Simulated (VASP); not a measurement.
# CdS (Fm-3m) in VASP: settings compared, part 2 of 2

VASP 6.6.1. The steps go on from the part before.

## (3) Single point, r2SCANh

The input, POSCAR:

```
CdS
1.0
    0.0000000000      2.7532440000      2.7532440000
    2.7532440000      0.0000000000      2.7532440000
    2.7532440000      2.7532440000      0.0000000000
Cd S
1 1
Direct
    0.0000000000      0.0000000000      0.0000000000
    0.5000000000      0.5000000000      0.5000000000
```

The input, INCAR.step1:

```
  ALGO = Normal
  EDIFF = 1E-5
  ENCUT = 440
  GGA = PE
  GGA_COMPAT = F
  ISIF = 2
  ISMEAR = -1
  LASPH = T
  LREAL = F
  LWAVE = T
  NBANDS = 16
  NELM = 120
  PREC = Accurate
  SIGMA = 0.02
```

The input, INCAR.step2:

```
  AEXX = 0.1
  ALGO = Normal
  EDIFF = 1E-6
  ENCUT = 440
  GGA_COMPAT = F
  ISIF = 2
  ISMEAR = -1
  ISTART = 1
  LASPH = T
  LCHARG = T
  LELF = T
  LHFCALC = T
  LMIXTAU = T
  LREAL = F
  LVHAR = T
  LWAVE = F
  METAGGA = R2SCAN
  NBANDS = 16
  NELM = 120
  PREC = Accurate
  PRECFOCK = Normal
  SIGMA = 0.02
```

The input, KPOINTS:

```
k-points
0
Gamma
  4 4 4
```

Potentials or basis: VASP PAW PBE potentials, release 64 (Cd, S).

The run is started by

```console
$ cat potpaw_PBE.64/Cd/POTCAR potpaw_PBE.64/S/POTCAR > POTCAR
$ cp INCAR.step1 INCAR
$ mpirun -np 1 vasp_std > vasp.out
$ cp INCAR.step2 INCAR
$ mpirun -np 1 vasp_std > vasp.out
```

OUTCAR:

```text
AEXX = 0.1
   EDIFF = 1E-6
   ENCUT = 440
   ISIF = 2
   ISMEAR = -1
   ISTART = 1
   LASPH = T
   LHFCALC = T
   LREAL = F
   METAGGA = R2SCAN
   NELM = 120
   PREC = Accurate
   PRECFOCK = Normal

 ion  position               nearest neighbor table
   1  0.000  0.000  0.000-   2 2.75   2 2.75   2 2.75   2 2.75   2 2.75   2 2.75
   2  0.500  0.500  0.500-   1 2.75   1 2.75   1 2.75   1 2.75   1 2.75   1 2.75

  LATTYP: Found a face centered cubic cell.
 ALAT       =     5.5064880000

  Lattice vectors:

 A1 = (   0.0000000000,   2.7532440000,   2.7532440000)
 A2 = (   2.7532440000,   0.0000000000,   2.7532440000)
 A3 = (   2.7532440000,   2.7532440000,   0.0000000000)

Analysis of symmetry for initial positions (statically):
=====================================================================
 Subroutine PRICEL returns:
 Original cell was already a primitive cell.

 Routine SETGRP: Setting up the symmetry group for a
 face centered cubic supercell.

 Subroutine GETGRP returns: Found 48 space group operations
 (whereof 48 operations were pure point group operations)
 out of a pool of 48 trial point group operations.

The static configuration has the point symmetry O_h .

Analysis of symmetry for dynamics (positions and initial velocities):
=====================================================================
 Subroutine PRICEL returns:
 Original cell was already a primitive cell.

 Routine SETGRP: Setting up the symmetry group for a
 face centered cubic supercell.

 Subroutine GETGRP returns: Found 48 space group operations
 (whereof 48 operations were pure point group operations)
 out of a pool of 48 trial point group operations.

The dynamic configuration has the point symmetry O_h .

 Subroutine INISYM returns: Found 48 space group operations
 (whereof 48 operations are pure point group operations),
 and found     1 'primitive' translations

[... 102 lines left out ...]
   METAGGA = R2SCAN    functional components
   LHFCALC =     T    Hartree Fock is set to
   PRECFOCK=normal    Normal, Fast or Accurate (Low or Medium for compatibility)
   ENCUT4O =  -1.0   cutoff for four orbital integrals eV
   NKREDX  =     1    reduce k-point grid by
   NKREDY  =     1    reduce k-point grid by
   NKREDZ  =     1    reduce k-point grid by
   AEXX    =    0.1000 exact exchange contribution
   HFSCREEN=    0.0000 screening length (either q_TF or 0.3 A-1)
   HFSCREENC=   0.0000 screening length for correlation (either q_TF or 0.3 A-1)
   ENCUTFOCK=  -1.0 apply spherical cutoff to Coloumb kernel
   IVDW    =     0    specifies the selected vdW correction
   LEPSILON=     F    determine dielectric tensor
   LRPA    =     F    only Hartree local field effects (RPA)
 non-spin polarized calculation
  energy-cutoff  :      440.00
  volume of cell :       41.74
 maximum number of plane-waves:       893
 NGX is ok and might be reduce to    28

 number of electron      17.9999990 magnetization

 Free energy of the ion-electron system (eV)
  ---------------------------------------------------
  ext. energy  EPLUGINS =         0.00000000
  ---------------------------------------------------
  free energy    TOTEN  =       -27.94133722 eV

  energy without entropy =      -27.94133722  energy(sigma->0) =      -27.94133722

 E-fermi :   2.5858     XC(G=0):  -9.8848

 val. band max:        2.1276561653   @ k =   0.5000   0.0000   0.0000
 cond. band min:       3.4476291315   @ k =   0.5000   0.5000   0.0000
 fundamental gap:      1.3199729662
 Fermi energy:         2.5858299483

 k-point     1 :       0.0000    0.0000    0.0000
  band No.  band energies     occupation
      1     -11.4358      2.00000
      2      -6.2018      2.00000
      3      -6.2018      2.00000
      4      -6.1940      2.00000
      5      -6.1940      2.00000
      6      -6.1940      2.00000
[... 129 lines left out ...]
      3      -6.1846      2.00000
      4      -6.1846      2.00000
      5      -5.9459      2.00000
      6      -5.4222      2.00000
[... 8 lines left out ...]
     15      16.6466      0.00000
     16      18.2359      0.00000

------------------------ aborting loop because EDIFF is reached ----------------------------------------

  FORCE on cell =-STRESS in cart. coord.  units (eV):
  Direction    XX          YY          ZZ          XY          YZ          ZX
  --------------------------------------------------------------------------------------
  -------------------------------------------------------------------------------------
  Total       -0.5721081     -0.5721081     -0.5721081     -0.0000000      0.0000000      0.0000000
  in kB      -21.9596063    -21.9596063    -21.9596063     -0.0000000      0.0000000      0.0000000
  external PRESSURE =     -21.9596063 kB  Pullay stress =       0.0000000 kB

 VOLUME and BASIS-vectors are now :
 -----------------------------------------------------------------------------
  energy-cutoff  :      440.00
  volume of cell :       41.74
      direct lattice vectors                 reciprocal lattice vectors
     0.000000000  2.753244000  2.753244000    -0.181603955  0.181603955  0.181603955
     2.753244000  0.000000000  2.753244000     0.181603955 -0.181603955  0.181603955
     2.753244000  2.753244000  0.000000000     0.181603955  0.181603955 -0.181603955

 POSITION                                       TOTAL-FORCE (eV/Angst)
 -----------------------------------------------------------------------------------
      0.00000      0.00000      0.00000        -0.000000     -0.000000      0.000000
      2.75324      2.75324      2.75324         0.000000      0.000000     -0.000000
 -----------------------------------------------------------------------------------
    total drift:                               -0.000000      0.000000     -0.000000

  FREE ENERGIE OF THE ION-ELECTRON SYSTEM (eV)
  ---------------------------------------------------
  free  energy   TOTEN  =       -27.9413372212 eV

  energy  without entropy=      -27.9413372211  energy(sigma->0) =      -27.94133722
```

OUTCAR.step1:

```text
EDIFF = 1E-5
   ENCUT = 440
   GGA = PE
   ISIF = 2
   ISMEAR = -1
[... 354 lines left out ...]
 -----------------------------------------------------------------------------------
      0.00000      0.00000      0.00000        -0.000000     -0.000000      0.000000
      2.75324      2.75324      2.75324         0.000000      0.000000     -0.000000
 -----------------------------------------------------------------------------------
    total drift:                                0.000000      0.000000      0.000000

  FREE ENERGIE OF THE ION-ELECTRON SYSTEM (eV)
  ---------------------------------------------------
  free  energy   TOTEN  =        -5.7983539485 eV

  energy  without entropy=       -5.7981451396  energy(sigma->0) =       -5.79824954
```

Run time: 4.6 min. Hardware: 1 thread of Intel Xeon Platinum 8259CL at 2.50GHz (Skylake/Cascade Lake), shared host; peak memory 0.16 GiB.

Results:

| Property | Result |
| --- | --- |
| Free energy | -27.9413 eV |
| Pressure | -2.2 GPa |
| Band gap on the k mesh | 1.32 eV (least direct gap 2.74 eV) |

Caveat: the k points lie up to 0.49 Å⁻¹ apart; the PAW data sets were made with another functional, which shifts forces and pressure a little. A k mesh can miss the band edges.
